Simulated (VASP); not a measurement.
# BeAl (P6_3/mmc) in VASP: a series of runs

The runs below take BeAl through single point, relaxation of cell and atoms, with PBE.

All numbers are computed with VASP 6.6.1; they aren't measurements. Logs are shortened: lines on timing, memory, paths and dates and some standing lists are left out, and cuts for length are marked.

## 1. The cell of the first run

It takes space group P6_3/mmc (No. 194, hexagonal). Conventional cell: a = 3.781 Å, b = 3.781 Å, c = 4.300 Å, α = 90.00°, β = 90.00°, γ = 120.00°. Within 2.8 Å of Be (site symmetry -3m) lie 2 Be at 2.15 Å and 6 Al at 2.43 Å. Within 3.2 Å of Al (site symmetry -6m2) lie 6 Be at 2.43 Å and 6 Al at 3.06 Å.

The cell was generated, and may not be a known phase.

## 2. Single point, PBE

INCAR reads:

```
  PREC = Accurate
  ENCUT = 520
  EDIFF = 1E-6
  ISMEAR = 0
  SIGMA = 0.1
  LREAL = F
  LASPH = T
  NELM = 100
  ALGO = Fast
  ISIF = 2
  LWAVE = F
  LCHARG = T
  GGA = PE
  LELF = T
  LVHAR = T
  NBANDS = 13
```

KPOINTS reads:

```
regular mesh
0
Gamma
  12 12 12
```

POSCAR reads:

```
BeAl
1.0
    3.7812929293      0.0000000000      0.0000000000
   -1.8906464646      3.2746957359      0.0000000000
    0.0000000000      0.0000000000      4.3001276995
Be Al
2 2
Direct
    0.0000000000      0.0000000000      0.0000000000
    0.0000000000      0.0000000000      0.5000000000
    0.3333333333      0.6666666667      0.2500000000
    0.6666666667      0.3333333333      0.7500000000
```

Potentials or basis: VASP PAW PBE potentials, release 64 (Be, Al).

Command:

```
cat potpaw_PBE.64/Be/POTCAR potpaw_PBE.64/Al/POTCAR > POTCAR
mpirun -np 1 vasp_std > vasp.out
```

OUTCAR:

```text
PREC = Accurate
   ENCUT = 520
   EDIFF = 1E-6
   ISMEAR = 0
   LREAL = F
   LASPH = T
   NELM = 100
   ISIF = 2
   GGA = PE

 ion  position               nearest neighbor table
   1  0.000  0.000  0.000-   2 2.15   2 2.15   4 2.43   3 2.43   3 2.43   4 2.43   4 2.43   3 2.43

   2  0.000  0.000  0.500-   1 2.15   1 2.15   4 2.43   3 2.43   3 2.43   4 2.43   4 2.43   3 2.43

   3  0.333  0.667  0.250-   1 2.43   2 2.43   1 2.43   2 2.43   1 2.43   2 2.43   4 3.06   4 3.06
                             4 3.06   4 3.06   4 3.06   4 3.06
   4  0.667  0.333  0.750-   1 2.43   2 2.43   1 2.43   2 2.43   1 2.43   2 2.43   3 3.06   3 3.06
                             3 3.06   3 3.06   3 3.06   3 3.06

  LATTYP: Found a hexagonal cell.
 ALAT       =     3.7812929293
 C/A-ratio  =     1.1372109434

  Lattice vectors:

 A1 = (   3.7812929293,   0.0000000000,   0.0000000000)
 A2 = (  -1.8906464646,   3.2746957359,   0.0000000000)
 A3 = (   0.0000000000,   0.0000000000,   4.3001276995)

Analysis of symmetry for initial positions (statically):
=====================================================================
 Subroutine PRICEL returns:
 Original cell was already a primitive cell.

 Routine SETGRP: Setting up the symmetry group for a
 hexagonal supercell.

 Subroutine GETGRP returns: Found 24 space group operations
 (whereof 12 operations were pure point group operations)
 out of a pool of 24 trial point group operations.

The static configuration has the point symmetry D_3d.
 The point group associated with its full space group is D_6h.

Analysis of symmetry for dynamics (positions and initial velocities):
=====================================================================
 Subroutine PRICEL returns:
 Original cell was already a primitive cell.

 Routine SETGRP: Setting up the symmetry group for a
 hexagonal supercell.

 Subroutine GETGRP returns: Found 24 space group operations
 (whereof 12 operations were pure point group operations)
 out of a pool of 24 trial point group operations.

The dynamic configuration has the point symmetry D_3d.
 The point group associated with its full space group is D_6h.

 Subroutine INISYM returns: Found 24 space group operations
 (whereof 12 operations are pure point group operations),
 and found     1 'primitive' translations

----------------------------------------------------------------------------------------

                                     Primitive cell
[... 107 lines left out ...]
   NUPDOWN=      -1.0000    fix difference up-down
   EMIN   =  10.00;   EMAX   =-10.00  energy-range for DOS
   EFERMI =   0.00;   METHOD = LEGACY
   ISMEAR =     0;   SIGMA  =   0.10  broadening in eV -4-tet -1-fermi 0-gaus
   EFERMI_NEDOS =   21; number of points for ismear=-14 and -15
   IALGO  =     68    algorithm
   IMIX   =      4    mixing-type and parameters
     AMIX     =   0.40;   BMIX     =  1.00
     AMIX_MAG =   1.60;   BMIX_MAG =  1.00
  volume/ion in A,a.u.               =      13.31        89.83
  Fermi-wavevector in a.u.,A,eV,Ry     =   0.937513  1.771643 11.958577  0.878931
  Thomas-Fermi vector in A             =   2.064631
   LORBIT       =      0    0 simple, 1 ext, 2 COOP (PROOUT), +10 PAW based schemes
   GGA     = PE    functional components
   LHFCALC =     F    Hartree Fock is set to
   AEXX    =    0.0000 exact exchange contribution
   IVDW    =     0    specifies the selected vdW correction
   LEPSILON=     F    determine dielectric tensor
   LRPA    =     F    only Hartree local field effects (RPA)
 non-spin polarized calculation
 RMM-DIIS sequential band-by-band and
 Gauss-broadening in eV      SIGMA  =   0.10
  energy-cutoff  :      520.00
  volume of cell :       53.25
 maximum number of plane-waves:      1452
   NGX = 15   NGY = 15   NGZ = 15

 number of electron      10.0000000 magnetization

 Free energy of the ion-electron system (eV)
  ---------------------------------------------------
  ext. energy  EPLUGINS =         0.00000000
  ---------------------------------------------------
  free energy    TOTEN  =       -14.39923718 eV

  energy without entropy =      -14.39402998  energy(sigma->0) =      -14.39663358

 E-fermi :   6.1973     XC(G=0):  -9.9730

 val. band max:        6.1911983876   @ k =   0.3333   0.2500   0.0000
 cond. band min:       6.2032681014   @ k =   0.3333   0.2500   0.1667
 fundamental gap:      0.0120697138
 Fermi energy:         6.1973181076

 k-point     1 :       0.0000    0.0000    0.0000
  band No.  band energies     occupation
      1      -3.8468      2.00000
      2       2.6212      2.00000
      3       3.7572      2.00000
      4       6.3433      0.03893
      5       6.3433      0.03893
      6       8.8366      0.00000
      7       8.8366      0.00000
      8      11.3132      0.00000
      9      11.7920      0.00000
     10      12.6279      0.00000
     11      12.6279      0.00000
     12      14.8913      0.00000
     13      16.0993      0.00000
[... 354 lines left out ...]
  band No.  band energies     occupation
      1      -2.4046      2.00000
      2       1.6654      2.00000
      3       3.2150      2.00000
      4       4.6038      2.00000
      5       5.3086      2.00000
      6       7.2156      0.00000
      7       8.4231      0.00000
      8      10.3958      0.00000
      9      10.4193      0.00000
     10      12.8782      0.00000
     11      13.8047      0.00000
     12      14.8304      0.00000
     13      15.1013      0.00000

 [... further k-points ...]

------------------------ aborting loop because EDIFF is reached ----------------------------------------

  FORCE on cell =-STRESS in cart. coord.  units (eV):
  Direction    XX          YY          ZZ          XY          YZ          ZX
  --------------------------------------------------------------------------------------
  -------------------------------------------------------------------------------------
  Total       -0.0020971     -0.0020971      0.0166932     -0.0000000      0.0000000     -0.0000000
  in kB       -0.0630999     -0.0630999      0.5022939     -0.0000000      0.0000000     -0.0000000
  external PRESSURE =       0.1253647 kB  Pullay stress =       0.0000000 kB

 VOLUME and BASIS-vectors are now :
 -----------------------------------------------------------------------------
  energy-cutoff  :      520.00
  volume of cell :       53.25
      direct lattice vectors                 reciprocal lattice vectors
     3.781292929  0.000000000  0.000000000     0.264459807  0.152685941  0.000000000
    -1.890646465  3.274695736  0.000000000     0.000000000  0.305371882  0.000000000
     0.000000000  0.000000000  4.300127699     0.000000000  0.000000000  0.232551233

 POSITION                                       TOTAL-FORCE (eV/Angst)
 -----------------------------------------------------------------------------------
      0.00000      0.00000      0.00000        -0.000000      0.000000      0.000000
      0.00000      0.00000      2.15006        -0.000000      0.000000      0.000000
     -0.00000      2.18313      1.07503         0.000000     -0.000000     -0.000000
      1.89065      1.09157      3.22510        -0.000000      0.000000      0.000000
 -----------------------------------------------------------------------------------
    total drift:                               -0.000000      0.000000     -0.000000

  FREE ENERGIE OF THE ION-ELECTRON SYSTEM (eV)
  ---------------------------------------------------
  free  energy   TOTEN  =       -14.3992371762 eV

  energy  without entropy=      -14.3940299806  energy(sigma->0) =      -14.39663358
```

OSZICAR:

```text
N       E                     dE             d eps       ncg     rms          rms(c)
DAV:   1     0.353749378487E+01    0.35375E+01   -0.39952E+03  3458   0.629E+02
DAV:   2    -0.145257662441E+02   -0.18063E+02   -0.17169E+02  4404   0.901E+01
DAV:   3    -0.151742914086E+02   -0.64853E+00   -0.64325E+00  4765   0.149E+01
DAV:   4    -0.151809054074E+02   -0.66140E-02   -0.66129E-02  4118   0.186E+00
DAV:   5    -0.151810604873E+02   -0.15508E-03   -0.15508E-03  4770   0.294E-01    0.350E+00
RMM:   6    -0.145181022098E+02    0.66296E+00   -0.55902E-01  3508   0.321E+00    0.163E+00
RMM:   7    -0.143995026069E+02    0.11860E+00   -0.36279E-01  3670   0.223E+00    0.383E-01
RMM:   8    -0.143994597901E+02    0.42817E-04   -0.16440E-02  3879   0.792E-01    0.101E-01
RMM:   9    -0.143992067549E+02    0.25304E-03   -0.32842E-03  4152   0.309E-01    0.335E-02
RMM:  10    -0.143992290139E+02   -0.22259E-04   -0.34371E-04  4124   0.148E-01    0.870E-03
RMM:  11    -0.143992357572E+02   -0.67434E-05   -0.80414E-05  4308   0.685E-02    0.321E-03
RMM:  12    -0.143992369999E+02   -0.12427E-05   -0.14954E-05  4236   0.362E-02    0.243E-03
RMM:  13    -0.143992371762E+02   -0.17630E-06   -0.51517E-06  4029   0.182E-02
   1 F= -.14399237E+02 E0= -.14396634E+02  d E =-.520720E-02
```

Run time: 35 s. Hardware: 1 thread of Intel Xeon Platinum 8559C (Emerald Rapids), shared host; peak memory 0.21 GiB.

Results:

```
Free energy            : -14.3992 eV
Pressure               : 0.0 GPa
Band gap on the k mesh : zero (bands 5 and 6 overlap by 6.25 eV)
```

Levels at points of the mesh, in eV from the Fermi level:
| k point | band 2 | band 3 | band 4 | band 5 | band 6 | band 7 | band 8 | band 9 |
| --- | --- | --- | --- | --- | --- | --- | --- | --- |
| (0.00, 0.00, 0.00) | -3.58 | -2.44 | 0.15 | 0.15 | 2.64 | 2.64 | 5.12 | 5.59 |
| (0.50, 0.00, 0.00) | -6.77 | -1.97 | -1.82 | -0.44 | 0.58 | 1.16 | 2.46 | 4.39 |
| (0.00, 0.00, 0.50) | -8.24 | 1.96 | 1.96 | 1.96 | 1.96 | 3.76 | 3.76 | 4.68 |
| (0.50, 0.00, 0.50) | -5.36 | -4.96 | -4.96 | -0.12 | -0.12 | 2.25 | 2.25 | 8.70 |

## 3. Relaxation of cell and atoms, PBE

This run uses another cell than the first one, of 13.28 Å³/atom.

INCAR reads:

```
PREC = Accurate
ENCUT = 600
EDIFF = 1E-7
ISMEAR = 0
SIGMA = 0.1
LREAL = False
LASPH = True
NELM = 80
ALGO = Fast
ISIF = 3
LWAVE = False
LCHARG = False
GGA = PE
IBRION = 2
NSW = 100
EDIFFG = -0.01
```

KPOINTS is that of step 2.

POSCAR reads:

```
BeAl
1.0
    3.8064047964      0.0000000000      0.0000000000
   -1.9032023982      3.2964432507      0.0000000000
    0.0000000000      0.0000000000      4.2333335852
Be Al
2 2
Direct
    0.0000000000      0.0000000000      0.0000000000
    0.0000000000      0.0000000000      0.5000000000
    0.3333333333      0.6666666667      0.2500000000
    0.6666666667      0.3333333333      0.7500000000
```

Potentials or basis: VASP PAW PBE potentials, release 64 (Be, Al).

Command:

```
cat potpaw_PBE.64/Be/POTCAR potpaw_PBE.64/Al/POTCAR > POTCAR
mpirun -np 1 vasp_std > vasp.out
```

Wall time 71 s (1 thread of Intel Xeon Platinum 8559C (Emerald Rapids), shared host); peak memory 0.23 GiB.

Results (log left out):

```
Free energy                           : -14.3994 eV
Relaxed volume                        : 13.32 Å³/atom
Relaxed cell                          : a = 3.781 Å, b = 3.781 Å, c = 4.301 Å, α = 90.00°, β = 90.00°, γ = 120.00°
Space group after relaxing (to 0.1 Å) : P6_3/mmc (No. 194)
Energy gained by relaxing             : 2.7 meV/atom
Ionic steps                           : 3
Pressure after relaxing               : 0.0 GPa
Band gap on the k mesh                : zero (bands 5 and 6 overlap by 6.25 eV)
```

The path:
| step | energy change (eV) | largest force (eV/Å) | pressure (GPa) | volume (Å³) |
| --- | --- | --- | --- | --- |
| 1 | 0.0000 | 0.0000 | 0.19 | 53.12 |
| 2 | -0.0106 | 0.0000 | 0.03 | 53.23 |
| 3 | -0.0110 | 0.0000 | -0.01 | 53.26 |

Final structure:
```cif
data_structure
_symmetry_space_group_name_H-M 'P 1'
_symmetry_Int_Tables_number 1
_cell_length_a 3.7812
_cell_length_b 3.7812
_cell_length_c 4.3015
_cell_angle_alpha 90.000
_cell_angle_beta 90.000
_cell_angle_gamma 120.000
_cell_volume 53.26
loop_
_atom_site_label
_atom_site_type_symbol
_atom_site_fract_x
_atom_site_fract_y
_atom_site_fract_z
_atom_site_occupancy
Be1 Be 0.00000 0.00000 0.00000 1
Be2 Be 0.00000 0.00000 0.50000 1
Al1 Al 0.33333 0.66667 0.25000 1
Al2 Al 0.66667 0.33333 0.75000 1
```

Levels at points of the mesh, in eV from the Fermi level:
```
           k point  band 3  band 4  band 5  band 6  band 7  band 8
(0.00, 0.00, 0.00)   -2.44    0.15    0.15    2.64    2.64    5.12
(0.50, 0.00, 0.00)   -1.97   -1.82   -0.45    0.58    1.16    2.45
(0.00, 0.00, 0.50)    1.96    1.96    1.96    1.96    3.76    3.76
(0.50, 0.00, 0.50)   -4.96   -4.96   -0.12   -0.12    2.25    2.25
```
